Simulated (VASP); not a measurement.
A run of VASP 6.6.1:

Contents of INCAR:

```
PREC = Accurate ; ENCUT = 520
EDIFF = 1E-6 ; ISMEAR = 0
SIGMA = 0.1 ; LREAL = F
LASPH = T ; NELM = 60
ALGO = Fast ; ISIF = 2
LWAVE = F ; LCHARG = F
GGA = PE ; NBANDS = 39
```

File KPOINTS:

```
regular mesh
0
Gamma
  8 8 8
```

POSCAR

```
Ca
1.0
   -3.6812220910      3.6812220910      5.1775170151
    3.6812220910     -3.6812220910      5.1775170151
    3.6812220910      3.6812220910     -5.1775170151
Ca
6
Direct
    0.0000000000      0.0000000000      0.0000000000
    0.7500000000      0.2500000000      0.5000000000
    0.3750000000      0.6250000000      0.7500000000
    0.3750000000      0.1250000000      0.7500000000
    0.3750000000      0.6250000000      0.2500000000
    0.8750000000      0.6250000000      0.2500000000
```

Potentials or basis: VASP PAW PBE potentials, release 64 (Ca_sv).

The run is started by

```console
$ cat potpaw_PBE.64/Ca_sv/POTCAR > POTCAR
$ mpirun -np 1 vasp_std > vasp.out
```

Hardware: 1 thread of Intel(R) Xeon(R) 6975P-C (Granite Rapids), on a shared host.

Task: How long does it take, and how much memory?

Result: It took 14 min on 1 thread of Intel(R) Xeon(R) 6975P-C (Granite Rapids), on a shared host, peak memory 0.69 GiB. Counts: scf iterations 22, k points 59.
